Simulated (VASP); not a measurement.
# Co (P6_3/mmc) in VASP: a series of runs

The runs below take Co through relaxation of cell and atoms, single point, with PBEsol.

Everything below comes from runs of VASP 6.6.1. Logs are shortened: lines on timing, memory, paths and dates and some standing lists are left out, and cuts for length are marked.

## (1) The cell of the first run

Symmetry: P6_3/mmc, No. 194, hexagonal system. Conventional cell: a = 2.507 Å, b = 2.507 Å, c = 4.069 Å, α = 90.00°, β = 90.00°, γ = 120.00°. Co (site symmetry -6m2) has 12 Co at 2.50 to 2.51 Å within 3.3 Å.

## (2) Relaxation of cell and atoms, PBEsol, collinear spin, ferromagnetic start

The input, INCAR:

```
SYSTEM = Co
  PREC = Accurate
  ENCUT = 600
  EDIFF = 1E-7
  ISMEAR = -1
  SIGMA = 0.05
  LREAL = .False.
  LASPH = .True.
  NELM = 150
  ALGO = Normal
  ISIF = 3
  LWAVE = .False.
  LCHARG = .False.
  ISPIN = 2
  MAGMOM = 1.7 1.7
  LORBIT = 11
  LMAXMIX = 4
  GGA = PS
  IBRION = 2
  NSW = 80
  EDIFFG = -0.01
```

The input, KPOINTS:

```
regular mesh
0
Gamma
  14 14 8
  0 0 0
```

The input, POSCAR:

```
Co
1.0
    2.5070990085      0.0000000000      0.0000000000
   -1.2535495042      2.1712114311      0.0000000000
    0.0000000000      0.0000000000      4.0686000000
Co
2
Direct
    0.3333333333      0.6666666667      0.2500000000
    0.6666666667      0.3333333333      0.7500000000
```

Potentials or basis: VASP PAW PBE potentials, release 64 (Co).

The run is started by

```bash
cat potpaw_PBE.64/Co/POTCAR > POTCAR
mpirun -np 1 vasp_std > vasp.out
```

OUTCAR:

```text
SYSTEM = Co
   PREC = Accurate
   ENCUT = 600
   EDIFF = 1E-7
   ISMEAR = -1
   LREAL = .False.
   LASPH = .True.
   NELM = 150
   ISIF = 3
   ISPIN = 2
   LORBIT = 11
   GGA = PS
   IBRION = 2
   NSW = 80
   EDIFFG = -0.01

 ion  position               nearest neighbor table
   1  0.333  0.667  0.250-   2 2.50   2 2.50   2 2.50   2 2.50   2 2.50   2 2.50
   2  0.667  0.333  0.750-   1 2.50   1 2.50   1 2.50   1 2.50   1 2.50   1 2.50

  LATTYP: Found a hexagonal cell.
 ALAT       =     2.5070990085
 C/A-ratio  =     1.6228318013

  Lattice vectors:

 A1 = (   2.5070990085,   0.0000000000,   0.0000000000)
 A2 = (  -1.2535495042,   2.1712114311,   0.0000000000)
 A3 = (   0.0000000000,   0.0000000000,   4.0686000000)

Analysis of symmetry for initial positions (statically):
=====================================================================
 Subroutine PRICEL returns:
 Original cell was already a primitive cell.

 Routine SETGRP: Setting up the symmetry group for a
 hexagonal supercell.

 Subroutine GETGRP returns: Found 24 space group operations
 (whereof 12 operations were pure point group operations)
 out of a pool of 24 trial point group operations.

The static configuration has the point symmetry D_3d.
 The point group associated with its full space group is D_6h.

Analysis of symmetry for dynamics (positions and initial velocities):
=====================================================================
 Subroutine PRICEL returns:
 Original cell was already a primitive cell.

 Routine SETGRP: Setting up the symmetry group for a
 hexagonal supercell.

 Subroutine GETGRP returns: Found 24 space group operations
 (whereof 12 operations were pure point group operations)
 out of a pool of 24 trial point group operations.

The dynamic configuration has the point symmetry D_3d.
 The point group associated with its full space group is D_6h.

Analysis of structural, dynamic, and magnetic symmetry:
=====================================================================
 Subroutine PRICEL returns:
 Original cell was already a primitive cell.

 Routine SETGRP: Setting up the symmetry group for a
 hexagonal supercell.

 Subroutine GETGRP returns: Found 24 space group operations
 (whereof 12 operations were pure point group operations)
 out of a pool of 24 trial point group operations.

The overall configuration has the point symmetry D_3d.
 The point group associated with its full space group is D_6h.

 Subroutine INISYM returns: Found 24 space group operations
 (whereof 12 operations are pure point group operations),
 and found     1 'primitive' translations

----------------------------------------------------------------------------------------

                                     Primitive cell

  volume of cell :      22.1472

  direct lattice vectors                    reciprocal lattice vectors
     2.507099009  0.000000000  0.000000000     0.398867375  0.230286186  0.000000000
    -1.253549504  2.171211431  0.000000000     0.000000000  0.460572372  0.000000000
     0.000000000  0.000000000  4.068600000     0.000000000  0.000000000  0.245784791

  length of vectors
     2.507099009  2.507099008  4.068600000     0.460572372  0.460572372  0.245784791

  position of ions in fractional coordinates (direct lattice)
     0.333333333  0.666666667  0.250000000
     0.666666667  0.333333333  0.750000000

  ion indices of the primitive-cell ions
   primitive index   ion index
                 1           1
                 2           2

----------------------------------------------------------------------------------------

 KPOINTS: regular mesh

Automatic generation of k-mesh.
 Grid dimensions read from file:
 generate k-points for:   14   14    8

 Generating k-lattice:

  Cartesian coordinates                     Fractional coordinates (reciprocal lattice)
     0.028490527  0.016449013  0.000000000     0.071428571  0.000000000  0.000000000
     0.000000000  0.032898027  0.000000000     0.000000000  0.071428571  0.000000000
     0.000000000  0.000000000  0.030723099     0.000000000  0.000000000  0.125000000

  Length of vectors
     0.032898027  0.032898027  0.030723099

  Shift w.r.t. Gamma in fractional coordinates (k-lattice)
     0.000000000  0.000000000  0.000000000

 Subroutine IBZKPT returns following result:
 ===========================================

 Found    120 irreducible k-points:

 Following reciprocal coordinates:
            Coordinates               Weight
  0.000000  0.000000  0.000000      1.000000
  0.071429  0.000000  0.000000      6.000000
  0.142857  0.000000  0.000000      6.000000
  0.214286  0.000000  0.000000      6.000000
  0.285714  0.000000  0.000000      6.000000
  0.357143  0.000000  0.000000      6.000000
[... 16 lines left out ...]
  0.285714  0.285714  0.000000      6.000000
  0.357143  0.285714  0.000000      6.000000
 [... further k-points ...]
   k-points           NKPTS =    120   k-points in BZ     NKDIM =    120   number of bands    NBANDS=     15
   number of dos      NEDOS =    301   number of ions     NIONS =      2
   total plane-waves  NPLWV =  14400
   dimension x,y,z NGX =    20 NGY =   20 NGZ =   36
   dimension x,y,z NGXF=    40 NGYF=   40 NGZF=   72
   ions per type =               2
   NGX,Y,Z   is equivalent  to a cutoff of  13.26, 13.26, 14.71 a.u.
   NGXF,Y,Z  is equivalent  to a cutoff of  26.52, 26.52, 29.42 a.u.
 SYSTEM =  Co
   PREC   = accura    normal or accurate (medium, high low for compatibility)
   ISTART =      0    job   : 0-new  1-cont  2-samecut
   ICHARG =      2    charge: 1-file 2-atom 10-const
   ISPIN  =      2    spin polarized calculation?
   LNONCOLLINEAR =      F non collinear calculations
   LSORBIT =      F    spin-orbit coupling
   LASPH  =      T    aspherical Exc in radial PAW
   ENCUT  =  600.0 eV  44.10 Ry    6.64 a.u.   5.01  5.01  8.13*2*pi/ulx,y,z
   NELM   =    150;   NELMIN=  2; NELMDL= -5     # of ELM steps
   EDIFF  = 0.1E-06   stopping-criterion for ELM
   LREAL  =      F    real-space projection
   EDIFFG = -.1E-01   stopping-criterion for IOM
   NSW    =     80    number of steps for IOM
   IBRION =      2    ionic relax: 0-MD 1-quasi-New 2-CG
   NFREE  =      1    steps in history (QN), initial steepest desc. (CG)
   ISIF   =      3    stress and relaxation
   ISYM   =      2    0-nonsym 1-usesym 2-fastsym
   POTIM  = 0.5000    time-step for ionic-motion
   TEBEG  =    0.0;   TEEND  =   0.0 temperature during run
   PSTRESS=    0.0 pullay stress
   NELECT =      18.0000    total number of electrons
   NUPDOWN=      -1.0000    fix difference up-down
   EMIN   =  10.00;   EMAX   =-10.00  energy-range for DOS
   EFERMI =   0.00;   METHOD = LEGACY
   ISMEAR =    -1;   SIGMA  =   0.05  broadening in eV -4-tet -1-fermi 0-gaus
   EFERMI_NEDOS =   21; number of points for ismear=-14 and -15
   IALGO  =     38    algorithm
   IMIX   =      4    mixing-type and parameters
     AMIX     =   0.40;   BMIX     =  1.00
     AMIX_MAG =   1.60;   BMIX_MAG =  1.00
  volume/ion in A,a.u.               =      11.07        74.73
  Fermi-wavevector in a.u.,A,eV,Ry     =   1.527775  2.887077 31.757320  2.334097
  Thomas-Fermi vector in A             =   2.635625
   LORBIT       =     11    0 simple, 1 ext, 2 COOP (PROOUT), +10 PAW based schemes
   GGA     = PS    functional components
   LHFCALC =     F    Hartree Fock is set to
   AEXX    =    0.0000 exact exchange contribution
   IVDW    =     0    specifies the selected vdW correction
   LEPSILON=     F    determine dielectric tensor
   LRPA    =     F    only Hartree local field effects (RPA)
 conjugate gradient relaxation of ions
 spin polarized calculation
  energy-cutoff  :      600.00
  volume of cell :       22.15
 maximum number of plane-waves:       764
 NGX is ok and might be reduce to    20

--------------------------------------- Ionic step        1  -------------------------------------------

 number of electron      17.9999999 magnetization       3.2018856

 Free energy of the ion-electron system (eV)
  ---------------------------------------------------
  ext. energy  EPLUGINS =         0.00000000
  ---------------------------------------------------
  free energy    TOTEN  =       -15.40355774 eV

  energy without entropy =      -15.38622733  energy(sigma->0) =      -15.39489254

 E-fermi :   9.7882     XC(G=0): -13.4579

 val. band max:        9.7871073174   @ k =   0.2143   0.1429   0.0000
 cond. band min:       9.7886933881   @ k =   0.2857   0.1429   0.1250
 fundamental gap:      0.0015860707
 Fermi energy:         9.7881858957

 spin component 1

 k-point     1 :       0.0000    0.0000    0.0000
  band No.  band energies     occupation
      1       0.9362      1.00000
      2       4.7363      1.00000
      3       7.2086      1.00000
      4       7.2502      1.00000
      5       7.2502      1.00000
      6       7.5495      1.00000
      7       7.5495      1.00000
      8       7.9002      1.00000
      9       7.9002      1.00000
     10       8.9600      1.00000
     11       8.9600      1.00000
     12       9.6260      0.96246
     13      15.8922      0.00000
     14      31.5779      0.00000
     15      33.9562      0.00000
[... 980 lines left out ...]
 POSITION                                       TOTAL-FORCE (eV/Angst)
 -----------------------------------------------------------------------------------
     -0.00000      1.41415      0.99130         0.000000      0.000000      0.000000
      1.22469      0.70707      2.97389        -0.000000     -0.000000      0.000000
 -----------------------------------------------------------------------------------
    total drift:                                0.000000      0.000000     -0.000000

  FREE ENERGIE OF THE ION-ELECTRON SYSTEM (eV)
  ---------------------------------------------------
  free  energy   TOTEN  =       -15.4800523538 eV

  energy  without entropy=      -15.4672206194  energy(sigma->0) =      -15.47363649

--------------------------------------- Ionic step        5  -------------------------------------------

 number of electron      18.0000004 magnetization       3.0554898

 Free energy of the ion-electron system (eV)
  ---------------------------------------------------
  ext. energy  EPLUGINS =         0.00000000
  ---------------------------------------------------
  free energy    TOTEN  =       -15.48007308 eV

  energy without entropy =      -15.46721997  energy(sigma->0) =      -15.47364652

 E-fermi :  10.8259     XC(G=0): -13.8879

 val. band max:       10.8256596280   @ k =   0.2143   0.0000   0.1250
 cond. band min:      10.8324786619   @ k =   0.4286   0.0714   0.3750
 fundamental gap:      0.0068190338
 Fermi energy:        10.8258607037

 spin component 1

 k-point     1 :       0.0000    0.0000    0.0000
  band No.  band energies     occupation
      1       1.5461      1.00000
      2       5.4435      1.00000
      3       8.1793      1.00000
      4       8.2017      1.00000
      5       8.2017      1.00000
      6       8.5453      1.00000
      7       8.5453      1.00000
      8       8.9257      1.00000
      9       8.9257      1.00000
     10      10.1266      1.00000
     11      10.1266      1.00000
     12      10.6640      0.96223
     13      17.6497      0.00000
     14      33.1822      0.00000
     15      36.3596      0.00000
[... 872 lines left out ...]
 POSITION                                       TOTAL-FORCE (eV/Angst)
 -----------------------------------------------------------------------------------
     -0.00000      1.41472      0.99055         0.000000     -0.000000      0.000000
      1.22518      0.70736      2.97166        -0.000000      0.000000      0.000000
 -----------------------------------------------------------------------------------
    total drift:                                0.000000      0.000000     -0.000000

  FREE ENERGIE OF THE ION-ELECTRON SYSTEM (eV)
  ---------------------------------------------------
  free  energy   TOTEN  =       -15.4800730787 eV

  energy  without entropy=      -15.4672199674  energy(sigma->0) =      -15.47364652

 reached required accuracy - stopping structural energy minimisation

 total charge

# of ion       s       p       d       tot
------------------------------------------
    1        0.510   0.570   7.298   8.378
    2        0.510   0.570   7.298   8.378
--------------------------------------------------
tot          1.020   1.140  14.597  16.756

 magnetization (x)

# of ion       s       p       d       tot
------------------------------------------
    1       -0.016  -0.054   1.605   1.535
    2       -0.016  -0.054   1.605   1.535
--------------------------------------------------
tot         -0.032  -0.107   3.209   3.070
```

Wall time 4.7 min (1 thread of Intel Xeon 8481C, shared host); peak memory 0.21 GiB.

What came out:

| Property | Result |
| --- | --- |
| Free energy | -15.4801 eV |
| Relaxed volume | 10.30 Å³/atom |
| Relaxed cell | a = 2.450 Å, b = 2.450 Å, c = 3.962 Å, α = 90.00°, β = 90.00°, γ = 120.00° |
| Space group after relaxing (to 0.1 Å) | P6_3/mmc (No. 194) |
| Energy gained by relaxing | 38.3 meV/atom |
| Ionic steps | 5 |
| Pressure after relaxing | 0.1 GPa |
| Net moment | 3.06 μB per cell |
| Site moments | Co +1.53 μB |
| Valence electrons inside the program's atomic spheres | Co 8.38 |

The path:
```csv
step,energy change (eV),largest force (eV/Å),pressure (GPa),volume (Å³)
1,0.0000,0.0000,-14.54,22.15
2,0.0279,0.0000,23.60,19.08
3,-0.0765,0.0000,-0.30,20.63
4,-0.0765,0.0000,0.08,20.60
5,-0.0765,0.0000,0.06,20.60
```

Final structure:
```
CELL_PARAMETERS angstrom
2.45036 0.00000 0.00000
-1.22518 2.12207 0.00000
0.00000 0.00000 3.96222
ATOMIC_POSITIONS crystal
Co 0.33333 0.66667 0.25000
Co 0.66667 0.33333 0.75000
```

Caveat: the PAW data sets were made with another functional, which shifts forces and pressure a little.

(Part 1 of 2 ends here.)
